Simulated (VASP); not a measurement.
# In (I4/mmm) in VASP: single point with LDA

Aim: the single point of In with LDA.

Program: VASP 6.6.1. These are calculated values, not measurements. Logs are shortened: lines on timing, memory, paths and dates and some standing lists are left out, and cuts for length are marked.

### Step 1. The cell of the first run

The typed cell holds 1 atom: a = 3.264 Å, b = 3.264 Å, c = 3.264 Å, α = 120.02°, β = 120.02°, γ = 89.96°.

### Step 2. Single point, LDA

File INCAR:

```
SYSTEM = In
  PREC = Accurate
  ENCUT = 500
  EDIFF = 1E-6
  ISMEAR = -1
  SIGMA = 0.1
  LREAL = .False.
  LASPH = .True.
  NELM = 120
  ALGO = Normal
  ISIF = 2
  LWAVE = .False.
  LCHARG = .True.
  LELF = .True.
  LVHAR = .True.
  NBANDS = 12
  GGA_COMPAT = .False.
```

File KPOINTS:

```
Automatic mesh
0
Gamma
  10 10 10
  0 0 0
```

File POSCAR:

```
In
1.0
   -1.6312733185      1.6312733185      2.3083933719
    1.6312733185     -1.6312733185      2.3083933719
    1.6312733185      1.6312733185     -2.3083933719
In
1
Direct
    0.0000000000      0.0000000000      0.0000000000
```

Potentials or basis: VASP PAW LDA potentials, release 64 (In_d).

Started as:

```
$ cat potpaw_LDA.64/In_d/POTCAR > POTCAR
$ mpirun -np 1 vasp_std > vasp.out
```

OUTCAR:

```text
SYSTEM = In
   PREC = Accurate
   ENCUT = 500
   EDIFF = 1E-6
   ISMEAR = -1
   LREAL = .False.
   LASPH = .True.
   NELM = 120
   ISIF = 2

 ion  position               nearest neighbor table
   1  0.000  0.000  0.000-

  LATTYP: Found a body centered tetragonal cell.
 ALAT       =     3.2625466370
 C/A-ratio  =     1.4150868194

  Lattice vectors:

 A1 = (  -1.6312733185,   1.6312733185,   2.3083933719)
 A2 = (   1.6312733185,  -1.6312733185,   2.3083933719)
 A3 = (   1.6312733185,   1.6312733185,  -2.3083933719)

Analysis of symmetry for initial positions (statically):
=====================================================================
 Subroutine PRICEL returns:
 Original cell was already a primitive cell.

 Routine SETGRP: Setting up the symmetry group for a
 body centered tetragonal supercell.

 Subroutine GETGRP returns: Found 16 space group operations
 (whereof 16 operations were pure point group operations)
 out of a pool of 16 trial point group operations.

The static configuration has the point symmetry D_4h.

Analysis of symmetry for dynamics (positions and initial velocities):
=====================================================================
 Subroutine PRICEL returns:
 Original cell was already a primitive cell.

 Routine SETGRP: Setting up the symmetry group for a
 body centered tetragonal supercell.

 Subroutine GETGRP returns: Found 16 space group operations
 (whereof 16 operations were pure point group operations)
 out of a pool of 16 trial point group operations.

The dynamic configuration has the point symmetry D_4h.

 Subroutine INISYM returns: Found 16 space group operations
 (whereof 16 operations are pure point group operations),
 and found     1 'primitive' translations

----------------------------------------------------------------------------------------

                                     Primitive cell

  volume of cell :      24.5710

  direct lattice vectors                    reciprocal lattice vectors
    -1.631273318  1.631273318  2.308393372     0.000000000  0.306509028  0.216600865
     1.631273318 -1.631273318  2.308393372     0.306509028  0.000000000  0.216600865
     1.631273318  1.631273318 -2.308393372     0.306509028  0.306509028  0.000000000

  length of vectors
     3.263554081  3.263554081  3.263554081     0.375318157  0.375318157  0.433469225

  position of ions in fractional coordinates (direct lattice)
     0.000000000  0.000000000  0.000000000

  ion indices of the primitive-cell ions
   primitive index   ion index
                 1           1

----------------------------------------------------------------------------------------

 KPOINTS: Automatic mesh

Automatic generation of k-mesh.
 Grid dimensions read from file:
 generate k-points for:   10   10   10

 Generating k-lattice:

  Cartesian coordinates                     Fractional coordinates (reciprocal lattice)
     0.000000000  0.030650903  0.021660086     0.100000000 -0.000000000  0.000000000
     0.030650903  0.000000000  0.021660086    -0.000000000  0.100000000  0.000000000
     0.030650903  0.030650903  0.000000000     0.000000000  0.000000000  0.100000000

  Length of vectors
     0.037531816  0.037531816  0.043346923

  Shift w.r.t. Gamma in fractional coordinates (k-lattice)
     0.000000000  0.000000000  0.000000000

 Subroutine IBZKPT returns following result:
 ===========================================

 Found    102 irreducible k-points:

 Following reciprocal coordinates:
            Coordinates               Weight
  0.000000  0.000000  0.000000      1.000000
  0.100000  0.000000 -0.000000      8.000000
  0.200000  0.000000 -0.000000      8.000000
  0.300000  0.000000 -0.000000      8.000000
  0.400000  0.000000 -0.000000      8.000000
  0.500000  0.000000 -0.000000      4.000000
[... 16 lines left out ...]
  0.300000  0.300000 -0.000000      8.000000
  0.400000  0.300000  0.000000     16.000000
 [... further k-points ...]
   k-points           NKPTS =    102   k-points in BZ     NKDIM =    102   number of bands    NBANDS=     12
   number of dos      NEDOS =    301   number of ions     NIONS =      1
   total plane-waves  NPLWV =  13824
   dimension x,y,z NGX =    24 NGY =   24 NGZ =   24
   dimension x,y,z NGXF=    48 NGYF=   48 NGZF=   48
   ions per type =               1
   NGX,Y,Z   is equivalent  to a cutoff of  12.23, 12.23, 12.23 a.u.
   NGXF,Y,Z  is equivalent  to a cutoff of  24.45, 24.45, 24.45 a.u.
 SYSTEM =  In
   PREC   = accura    normal or accurate (medium, high low for compatibility)
   ISTART =      0    job   : 0-new  1-cont  2-samecut
   ICHARG =      2    charge: 1-file 2-atom 10-const
   ISPIN  =      1    spin polarized calculation?
   LNONCOLLINEAR =      F non collinear calculations
   LSORBIT =      F    spin-orbit coupling
   LASPH  =      T    aspherical Exc in radial PAW
   ENCUT  =  500.0 eV  36.75 Ry    6.06 a.u.   5.95  5.95  5.95*2*pi/ulx,y,z
   NELM   =    120;   NELMIN=  2; NELMDL= -5     # of ELM steps
   EDIFF  = 0.1E-05   stopping-criterion for ELM
   LREAL  =      F    real-space projection
   EDIFFG = 0.1E-04   stopping-criterion for IOM
   NSW    =      0    number of steps for IOM
   IBRION =     -1    ionic relax: 0-MD 1-quasi-New 2-CG
   NFREE  =      0    steps in history (QN), initial steepest desc. (CG)
   ISIF   =      2    stress and relaxation
   ISYM   =      2    0-nonsym 1-usesym 2-fastsym
   POTIM  = 0.5000    time-step for ionic-motion
   TEBEG  =    0.0;   TEEND  =   0.0 temperature during run
   PSTRESS=    0.0 pullay stress
   NELECT =      13.0000    total number of electrons
   NUPDOWN=      -1.0000    fix difference up-down
   EMIN   =  10.00;   EMAX   =-10.00  energy-range for DOS
   EFERMI =   0.00;   METHOD = LEGACY
   ISMEAR =    -1;   SIGMA  =   0.10  broadening in eV -4-tet -1-fermi 0-gaus
   EFERMI_NEDOS =   21; number of points for ismear=-14 and -15
   IALGO  =     38    algorithm
   IMIX   =      4    mixing-type and parameters
     AMIX     =   0.40;   BMIX     =  1.00
     AMIX_MAG =   1.60;   BMIX_MAG =  1.00
  volume/ion in A,a.u.               =      24.57       165.81
  Fermi-wavevector in a.u.,A,eV,Ry     =   1.324082  2.502152 23.853638  1.753193
  Thomas-Fermi vector in A             =   2.453643
   LORBIT       =      0    0 simple, 1 ext, 2 COOP (PROOUT), +10 PAW based schemes
   GGA     = CA    functional components
   LHFCALC =     F    Hartree Fock is set to
   AEXX    =    0.0000 exact exchange contribution
   IVDW    =     0    specifies the selected vdW correction
   LEPSILON=     F    determine dielectric tensor
   LRPA    =     F    only Hartree local field effects (RPA)
 non-spin polarized calculation
  energy-cutoff  :      500.00
  volume of cell :       24.57
 maximum number of plane-waves:       636
   NGX = 11   NGY = 11   NGZ = 11

 number of electron      13.0000006 magnetization

 Free energy of the ion-electron system (eV)
  ---------------------------------------------------
  ext. energy  EPLUGINS =         0.00000000
  ---------------------------------------------------
  free energy    TOTEN  =        -3.23838029 eV

  energy without entropy =       -3.22965649  energy(sigma->0) =       -3.23401839

 E-fermi :   7.9337     XC(G=0): -10.8290

 val. band max:        7.8492404623   @ k =  -0.4000  -0.4000   0.1000
 cond. band min:       8.1113695308   @ k =   0.5000   0.3000   0.0000
 fundamental gap:      0.2621290686
 Fermi energy:         7.9337227818

 k-point     1 :       0.0000    0.0000    0.0000
  band No.  band energies     occupation
      1      -6.6680      2.00000
      2      -6.6670      2.00000
      3      -6.6670      2.00000
      4      -6.4603      2.00000
      5      -6.4593      2.00000
      6      -2.0551      2.00000
      7      18.9842      0.00000
      8      18.9842      0.00000
      9      18.9859      0.00000
     10      19.7040      0.00000
     11      22.5400      0.00000
     12      22.5407      0.00000

 k-point     2 :       0.1000    0.0000   -0.0000
  band No.  band energies     occupation
      1      -6.6717      2.00000
      2      -6.6482      2.00000
      3      -6.6476      2.00000
      4      -6.4621      2.00000
      5      -6.4612      2.00000
      6      -1.8249      2.00000
      7      16.5311      0.00000
      8      18.6100      0.00000
      9      18.6109      0.00000
     10      19.5701      0.00000
     11      23.2020      0.00000
     12      23.2030      0.00000

 k-point     3 :       0.2000    0.0000   -0.0000
  band No.  band energies     occupation
      1      -6.6888      2.00000
      2      -6.6188      2.00000
      3      -6.6181      2.00000
      4      -6.4442      2.00000
      5      -6.4436      2.00000
      6      -1.1231      2.00000
      7      12.9584      0.00000
      8      17.9128      0.00000
      9      17.9174      0.00000
     10      19.5024      0.00000
     11      23.0740      0.00000
     12      23.3446      0.00000
[... 286 lines left out ...]
 k-point    23 :       0.3000    0.3000   -0.0000
  band No.  band energies     occupation
      1      -6.7362      2.00000
      2      -6.5462      2.00000
      3      -6.4751      2.00000
      4      -6.4617      2.00000
      5      -6.3695      2.00000
      6       3.5540      2.00000
      7       8.4277      0.01420
      8       8.4287      0.01407
      9      14.8531      0.00000
     10      17.3291      0.00000
     11      25.3179      0.00000
     12      25.4959      0.00000

 k-point    24 :       0.4000    0.3000    0.0000
  band No.  band energies     occupation
      1      -6.7881      2.00000
      2      -6.6043      2.00000
      3      -6.4405      2.00000
      4      -6.4303      2.00000
      5      -6.2967      2.00000
      6       5.1203      2.00000
      7       6.3400      2.00000
      8       9.0253      0.00004
      9      13.7646      0.00000
     10      16.6943      0.00000
     11      23.8661      0.00000
     12      26.1373      0.00000

 [... further k-points ...]
[... 5 lines left out ...]
  --------------------------------------------------------------------------------------
  -------------------------------------------------------------------------------------
  Total        0.0227449      0.0227449      0.0200998      0.0000000      0.0000000      0.0000000
  in kB        1.4831036      1.4831036      1.3106262      0.0000000      0.0000000      0.0000000
  external PRESSURE =       1.4256111 kB  Pullay stress =       0.0000000 kB

 VOLUME and BASIS-vectors are now :
 -----------------------------------------------------------------------------
  energy-cutoff  :      500.00
  volume of cell :       24.57
      direct lattice vectors                 reciprocal lattice vectors
    -1.631273318  1.631273318  2.308393372     0.000000000  0.306509028  0.216600865
     1.631273318 -1.631273318  2.308393372     0.306509028  0.000000000  0.216600865
     1.631273318  1.631273318 -2.308393372     0.306509028  0.306509028  0.000000000

 POSITION                                       TOTAL-FORCE (eV/Angst)
 -----------------------------------------------------------------------------------
      0.00000      0.00000      0.00000        -0.000000      0.000000     -0.000000
 -----------------------------------------------------------------------------------
    total drift:                               -0.000000      0.000000      0.000000

  FREE ENERGIE OF THE ION-ELECTRON SYSTEM (eV)
  ---------------------------------------------------
  free  energy   TOTEN  =        -3.2383802882 eV

  energy  without entropy=       -3.2296564883  energy(sigma->0) =       -3.23401839
```

Run time: 12 s. Hardware: 1 thread of Intel Xeon 8481C, shared host; peak memory 0.14 GiB.

What came out:

* Free energy: -3.2384 eV
* Pressure: 0.1 GPa
* Band gap on the k mesh: zero (an odd number of electrons rules out a gap without spin polarisation)

Caveat: spin-orbit coupling is left out, which moves the levels of the heavy elements.

The gap in the log of VASP goes by the Fermi energy; the results here count the filled bands.